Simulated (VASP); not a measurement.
# Al2O3 (R3m) in VASP: a series of runs

Al2O3 is run at these levels: PBEsol; tasks: single point.

Program: VASP 6.6.1. These are calculated values, not measurements. Logs are shortened: lines on timing, memory, paths and dates and some standing lists are left out, and cuts for length are marked.

## (1) The cell of the first run

It takes space group R3m (No. 160, trigonal). The conventional cell has a = 3.016 Å, b = 3.016 Å, c = 17.321 Å, α = 90.00°, β = 90.00°, γ = 120.00°. Al (site symmetry 3m) has 6 O at 1.90 to 2.08 Å within 2.5 Å. Al (site symmetry 3m) has 5 O at 1.74 to 1.96 Å within 2.3 Å. Within 2.3 Å of O (site symmetry 3m) lie 3 Al at 1.74 Å. O (site symmetry 3m) has 4 Al at 1.90 to 1.93 Å and 6 O at 2.57 to 2.62 Å within 2.7 Å. Within 2.7 Å of O (site symmetry 3m) lie 4 Al at 1.96 to 2.08 Å and 6 O at 2.57 to 2.60 Å.

## (2) Single point, PBEsol

Contents of INCAR:

```
PREC = Accurate
ENCUT = 600
EDIFF = 1E-6
ISMEAR = 0
SIGMA = 0.05
LREAL = F
LASPH = T
NELM = 120
ALGO = Normal
ISIF = 2
LWAVE = F
LCHARG = T
GGA = PS
LELF = T
LVHAR = T
NBANDS = 20
GGA_COMPAT = F
```

Contents of KPOINTS:

```
Automatic mesh
0
Gamma
  9 9 9
```

Contents of POSCAR:

```
Al2O3
1.0
    1.5078782493      0.8705739131      5.7735195993
   -1.5078782493      0.8705739131      5.7735195993
    0.0000000000     -1.7411478263      5.7735195993
Al O
2 3
Direct
    0.7949996492      0.7949996492      0.7949996492
    0.3067220637      0.3067220637      0.3067220637
    0.9717869623      0.9717869623      0.9717869623
    0.4178883852      0.4178883852      0.4178883852
    0.1935353343      0.1935353343      0.1935353343
```

Potentials or basis: VASP PAW PBE potentials, release 64 (Al, O).

Run with:

```sh
$ cat potpaw_PBE.64/Al/POTCAR potpaw_PBE.64/O/POTCAR > POTCAR
$ mpirun -np 1 vasp_std > vasp.out
```

OUTCAR:

```text
PREC = Accurate
   ENCUT = 600
   EDIFF = 1E-6
   ISMEAR = 0
   LREAL = F
   LASPH = T
   NELM = 120
   ISIF = 2
   GGA = PS

 ion  position               nearest neighbor table
   1  0.795  0.795  0.795-   4 1.90   4 1.90   4 1.90   5 2.08   5 2.08   5 2.08   2 3.20   2 3.20
                             2 3.20
   2  0.307  0.307  0.307-   3 1.74   3 1.74   3 1.74   4 1.93   5 1.96   1 3.20   1 3.20   1 3.20

   3  0.972  0.972  0.972-   2 1.74   2 1.74   2 1.74
   4  0.418  0.418  0.418-   1 1.90   1 1.90   1 1.90   2 1.93
   5  0.194  0.194  0.194-   2 1.96   1 2.08   1 2.08   1 2.08

  LATTYP: Found a trigonal (rhomboedric) cell.
 ALAT       =     6.0303502648
 COS(alpha) =     0.8749517920

  Lattice vectors:

 A1 = (   1.5078782493,   0.8705739131,   5.7735195993)
 A2 = (  -1.5078782493,   0.8705739131,   5.7735195993)
 A3 = (   0.0000000000,  -1.7411478263,   5.7735195993)

Analysis of symmetry for initial positions (statically):
=====================================================================
 Subroutine PRICEL returns:
 Original cell was already a primitive cell.

 Routine SETGRP: Setting up the symmetry group for a
 trigonal (rhombohedral) supercell.

 Subroutine GETGRP returns: Found  6 space group operations
 (whereof  6 operations were pure point group operations)
 out of a pool of 12 trial point group operations.

The static configuration has the point symmetry C_3v.

Analysis of symmetry for dynamics (positions and initial velocities):
=====================================================================
 Subroutine PRICEL returns:
 Original cell was already a primitive cell.

 Routine SETGRP: Setting up the symmetry group for a
 trigonal (rhombohedral) supercell.

 Subroutine GETGRP returns: Found  6 space group operations
 (whereof  6 operations were pure point group operations)
 out of a pool of 12 trial point group operations.

The dynamic configuration has the point symmetry C_3v.

 Subroutine INISYM returns: Found  6 space group operations
 (whereof  6 operations are pure point group operations),
 and found     1 'primitive' translations

----------------------------------------------------------------------------------------

                                     Primitive cell

  volume of cell :      45.4741

  direct lattice vectors                    reciprocal lattice vectors
     1.507878249  0.870573913  5.773519599     0.331591758  0.191444591  0.057734858
    -1.507878249  0.870573913  5.773519599    -0.331591758  0.191444591  0.057734858
     0.000000000 -1.741147826  5.773519599     0.000000000 -0.382889182  0.057734858

  length of vectors
     6.030350265  6.030350265  6.030350265     0.387217561  0.387217561  0.387217561

  position of ions in fractional coordinates (direct lattice)
     0.794999649  0.794999649  0.794999649
     0.306722064  0.306722064  0.306722064
     0.971786962  0.971786962  0.971786962
     0.417888385  0.417888385  0.417888385
     0.193535334  0.193535334  0.193535334

  ion indices of the primitive-cell ions
   primitive index   ion index
                 1           1
                 2           2
                 3           3
                 4           4
                 5           5

----------------------------------------------------------------------------------------

 KPOINTS: Automatic mesh

Automatic generation of k-mesh.
 Grid dimensions read from file:
 generate k-points for:    9    9    9

 Generating k-lattice:

  Cartesian coordinates                     Fractional coordinates (reciprocal lattice)
     0.036843529  0.021271621  0.006414984     0.111111111  0.000000000  0.000000000
    -0.036843529  0.021271621  0.006414984     0.000000000  0.111111111  0.000000000
     0.000000000 -0.042543242  0.006414984     0.000000000  0.000000000  0.111111111

  Length of vectors
     0.043024173  0.043024173  0.043024173

  Shift w.r.t. Gamma in fractional coordinates (k-lattice)
     0.000000000  0.000000000  0.000000000

 Subroutine IBZKPT returns following result:
 ===========================================

 Found     85 irreducible k-points:

 Following reciprocal coordinates:
            Coordinates               Weight
  0.000000  0.000000  0.000000      1.000000
  0.111111 -0.000000  0.000000      6.000000
  0.222222 -0.000000  0.000000      6.000000
  0.333333 -0.000000  0.000000      6.000000
  0.444444 -0.000000  0.000000      6.000000
  0.111111  0.111111  0.000000      6.000000
[... 16 lines left out ...]
 -0.333333  0.333333  0.000000      6.000000
  0.444444  0.444444  0.000000      6.000000
 [... further k-points ...]
   k-points           NKPTS =     85   k-points in BZ     NKDIM =     85   number of bands    NBANDS=     20
   number of dos      NEDOS =    301   number of ions     NIONS =      5
   total plane-waves  NPLWV = 110592
   dimension x,y,z NGX =    48 NGY =   48 NGZ =   48
   dimension x,y,z NGXF=    96 NGYF=   96 NGZF=   96
   ions per type =               2   3
   NGX,Y,Z   is equivalent  to a cutoff of  13.23, 13.23, 13.23 a.u.
   NGXF,Y,Z  is equivalent  to a cutoff of  26.47, 26.47, 26.47 a.u.
 SYSTEM =  unknown system
   PREC   = accura    normal or accurate (medium, high low for compatibility)
   ISTART =      0    job   : 0-new  1-cont  2-samecut
   ICHARG =      2    charge: 1-file 2-atom 10-const
   ISPIN  =      1    spin polarized calculation?
   LNONCOLLINEAR =      F non collinear calculations
   LSORBIT =      F    spin-orbit coupling
   LASPH  =      T    aspherical Exc in radial PAW
   ENCUT  =  600.0 eV  44.10 Ry    6.64 a.u.  12.04 12.04 12.04*2*pi/ulx,y,z
   NELM   =    120;   NELMIN=  2; NELMDL= -5     # of ELM steps
   EDIFF  = 0.1E-05   stopping-criterion for ELM
   LREAL  =      F    real-space projection
[... 7 lines left out ...]
   TEBEG  =    0.0;   TEEND  =   0.0 temperature during run
   PSTRESS=    0.0 pullay stress
   NELECT =      24.0000    total number of electrons
   NUPDOWN=      -1.0000    fix difference up-down
   EMIN   =  10.00;   EMAX   =-10.00  energy-range for DOS
   EFERMI =   0.00;   METHOD = LEGACY
   ISMEAR =     0;   SIGMA  =   0.05  broadening in eV -4-tet -1-fermi 0-gaus
   EFERMI_NEDOS =   21; number of points for ismear=-14 and -15
   IALGO  =     38    algorithm
   IMIX   =      4    mixing-type and parameters
     AMIX     =   0.40;   BMIX     =  1.00
     AMIX_MAG =   1.60;   BMIX_MAG =  1.00
  volume/ion in A,a.u.               =       9.09        61.37
  Fermi-wavevector in a.u.,A,eV,Ry     =   1.322992  2.500093 23.814393  1.750309
  Thomas-Fermi vector in A             =   2.452633
   LORBIT       =      0    0 simple, 1 ext, 2 COOP (PROOUT), +10 PAW based schemes
   GGA     = PS    functional components
   LHFCALC =     F    Hartree Fock is set to
   AEXX    =    0.0000 exact exchange contribution
   IVDW    =     0    specifies the selected vdW correction
   LEPSILON=     F    determine dielectric tensor
   LRPA    =     F    only Hartree local field effects (RPA)
 non-spin polarized calculation
 Gauss-broadening in eV      SIGMA  =   0.05
  energy-cutoff  :      600.00
  volume of cell :       45.47
 maximum number of plane-waves:      1540
   NGX = 23   NGY = 23   NGZ = 23

 number of electron      24.0000000 magnetization

 Free energy of the ion-electron system (eV)
  ---------------------------------------------------
  ext. energy  EPLUGINS =         0.00000000
  ---------------------------------------------------
  free energy    TOTEN  =       -38.33408029 eV

  energy without entropy =      -38.33408029  energy(sigma->0) =      -38.33408029

 E-fermi :   6.4007     XC(G=0): -11.5672

 val. band max:        6.1861784750   @ k =   0.0000   0.0000   0.0000
 cond. band min:       9.8623046426   @ k =   0.0000   0.0000   0.0000
 fundamental gap:      3.6761261676
 Fermi energy:         6.4007365356

 k-point     1 :       0.0000    0.0000    0.0000
  band No.  band energies     occupation
      1     -13.8599      2.00000
      2     -12.3413      2.00000
      3     -10.0284      2.00000
      4       0.6913      2.00000
      5       1.8980      2.00000
      6       2.1850      2.00000
[... 12 lines left out ...]
     19      19.1484      0.00000
     20      19.3904      0.00000

 k-point     2 :       0.1111   -0.0000    0.0000
  band No.  band energies     occupation
      1     -13.7331      2.00000
      2     -12.2837      2.00000
      3      -9.9658      2.00000
      4       0.4989      2.00000
      5       1.4388      2.00000
      6       2.0918      2.00000
[... 12 lines left out ...]
     19      19.5338      0.00000
     20      19.9864      0.00000

 k-point     3 :       0.2222   -0.0000    0.0000
  band No.  band energies     occupation
      1     -13.3827      2.00000
      2     -12.1405      2.00000
      3      -9.8132      2.00000
      4      -0.1079      2.00000
      5       0.7230      2.00000
      6       1.8712      2.00000
[... 12 lines left out ...]
     19      19.7130      0.00000
     20      20.4824      0.00000

 k-point     4 :       0.3333   -0.0000    0.0000
  band No.  band energies     occupation
      1     -12.9055      2.00000
      2     -11.9998      2.00000
      3      -9.6579      2.00000
      4      -0.9448      2.00000
      5       0.1528      2.00000
      6       1.6411      2.00000
[... 12 lines left out ...]
     19      20.3325      0.00000
     20      20.7523      0.00000

 k-point     5 :       0.4444   -0.0000    0.0000
  band No.  band energies     occupation
      1     -12.4938      2.00000
      2     -11.9666      2.00000
      3      -9.5755      2.00000
      4      -1.5131      2.00000
      5      -0.1425      2.00000
      6       1.3648      2.00000
[... 12 lines left out ...]
     19      20.1192      0.00000
     20      20.6986      0.00000
[... 353 lines left out ...]
      6       0.9802      2.00000
[... 12 lines left out ...]
     19      19.7571      0.00000
     20      20.7660      0.00000

 k-point    22 :      -0.4444    0.3333    0.0000
  band No.  band energies     occupation
      1     -12.3011      2.00000
      2     -11.9642      2.00000
      3      -9.5442      2.00000
      4      -0.9035      2.00000
      5      -0.4469      2.00000
      6       0.6391      2.00000
[... 12 lines left out ...]
     19      19.7999      0.00000
     20      20.6378      0.00000

 k-point    23 :      -0.3333    0.3333    0.0000
  band No.  band energies     occupation
      1     -12.1240      2.00000
      2     -12.0215      2.00000
      3      -9.5123      2.00000
      4      -0.7765      2.00000
      5      -0.4789      2.00000
      6       0.4791      2.00000
[... 12 lines left out ...]
     19      20.0969      0.00000
     20      20.2913      0.00000

 k-point    24 :       0.4444    0.4444    0.0000
  band No.  band energies     occupation
      1     -12.4749      2.00000
      2     -11.9803      2.00000
      3      -9.5952      2.00000
      4      -1.1649      2.00000
      5      -0.6261      2.00000
      6       1.3092      2.00000
[... 12 lines left out ...]
     19      19.7608      0.00000
     20      21.0041      0.00000

 [... further k-points ...]
[... 5 lines left out ...]
  --------------------------------------------------------------------------------------
  -------------------------------------------------------------------------------------
  Total        0.7592003      0.7592003     -0.3283705      0.0000000      0.0000000     -0.0000000
  in kB       26.7487287     26.7487287    -11.5694014      0.0000000      0.0000000     -0.0000000
  external PRESSURE =      13.9760187 kB  Pullay stress =       0.0000000 kB

 VOLUME and BASIS-vectors are now :
 -----------------------------------------------------------------------------
  energy-cutoff  :      600.00
  volume of cell :       45.47
      direct lattice vectors                 reciprocal lattice vectors
     1.507878249  0.870573913  5.773519599     0.331591758  0.191444591  0.057734858
    -1.507878249  0.870573913  5.773519599    -0.331591758  0.191444591  0.057734858
     0.000000000 -1.741147826  5.773519599     0.000000000 -0.382889182  0.057734858

 POSITION                                       TOTAL-FORCE (eV/Angst)
 -----------------------------------------------------------------------------------
      0.00000     -0.00000     13.76984         0.000000     -0.000000      4.386693
      0.00000     -0.00000      5.31260         0.000000      0.000000     -2.199046
      0.00000     -0.00000     16.83189         0.000000     -0.000000      0.874824
      0.00000     -0.00000      7.23806         0.000000      0.000000     -1.652699
      0.00000     -0.00000      3.35214         0.000000      0.000000     -1.409772
 -----------------------------------------------------------------------------------
    total drift:                                0.000000     -0.000000     -0.000764

  FREE ENERGIE OF THE ION-ELECTRON SYSTEM (eV)
  ---------------------------------------------------
  free  energy   TOTEN  =       -38.3340802895 eV

  energy  without entropy=      -38.3340802895  energy(sigma->0) =      -38.33408029
```

Run time: 6.9 min. Hardware: 1 thread of Intel Xeon 8259CL, shared host; peak memory 0.34 GiB.

Results:

- Free energy: -38.3341 eV
- Pressure: 1.4 GPa
- Largest force: 4.387 eV/Å
- Band gap on the k mesh: 3.68 eV

Forces in eV/Å, atoms in the order of the input:
```
Al   0.000  0.000  4.387
Al   0.000  0.000 -2.199
O    0.000  0.000  0.875
O    0.000  0.000 -1.653
O    0.000  0.000 -1.410
```

Stress tensor (GPa, compression positive):
```
 2.67  0.00  0.00
 0.00  2.67  0.00
 0.00  0.00 -1.16
```

Levels at points of the mesh, in eV from the valence-band top:
```tsv
k point	band 8	band 9	band 10	band 11	band 12	band 13	band 14	band 15	band 16	band 17
(0.00, 0.00, 0.00)	-3.04	-3.04	-0.09	-0.09	0.00	3.68	7.20	8.04	12.21	12.21
```

Caveat: the PAW data sets were made with another functional, which shifts forces and pressure a little. A k mesh can miss the band edges.

## (3) Single point, PBEsol

Contents of INCAR:

```
SYSTEM = Al2O3
PREC = Accurate ; ENCUT = 600
EDIFF = 1E-6 ; ISMEAR = 0
SIGMA = 0.05 ; LREAL = .False.
LASPH = .True. ; NELM = 120
ALGO = Normal ; ISIF = 2
LWAVE = .False. ; LCHARG = .False.
GGA = PS ; NBANDS = 20
GGA_COMPAT = .False.
```

Contents of KPOINTS:

```
Automatic mesh
0
Gamma
  9 9 9
  0 0 0
```

Contents of POSCAR:

```
Al2O3
1.0
    1.5503745204      0.8951091467      5.4613492854
   -1.5503745204      0.8951091467      5.4613492854
    0.0000000000     -1.7902182934      5.4613492854
Al O
2 3
Direct
    0.8130995271      0.8130995271      0.8130995271
    0.3067220637      0.3067220637      0.3067220637
    0.9717869623      0.9717869623      0.9717869623
    0.4178883852      0.4178883852      0.4178883852
    0.1935353343      0.1935353343      0.1935353343
```

Potentials or basis: VASP PAW PBE potentials, release 64 (Al, O).

Run with:

```sh
$ cat potpaw_PBE.64/Al/POTCAR potpaw_PBE.64/O/POTCAR > POTCAR
$ mpirun -np 1 vasp_std > vasp.out
```

Run time: 5.8 min. Hardware: 1 thread of Intel Xeon 8259CL, shared host; peak memory 0.34 GiB.

It converged, with:

| Property | Result |
| --- | --- |
| Free energy | -38.5306 eV |
| Pressure | -0.4 GPa |
| Largest force | 1.349 eV/Å |
| Band gap on the k mesh | 3.84 eV |

Forces in eV/Å, atoms in the order of the input:
```
Al   0.000  0.000 -1.349
Al   0.000  0.000  0.712
O    0.000  0.000 -0.584
O    0.000  0.000  1.187
O    0.000  0.000  0.034
```

Stress tensor (GPa, compression positive):
```
-8.14  0.00  0.00
 0.00 -8.14  0.00
 0.00  0.00 15.05
```

Levels at points of the mesh, in eV from the valence-band top:
```csv
k point,band 8,band 9,band 10,band 11,band 12,band 13,band 14,band 15,band 16,band 17
"(0.00, 0.00, 0.00)",-2.59,-2.59,-1.04,-1.04,0.00,3.84,7.25,7.71,11.51,11.51
```

Caveat: the stress differs along the axes, from -8 to 15 GPa; the PAW data sets were made with another functional, which shifts forces and pressure a little. A k mesh can miss the band edges.
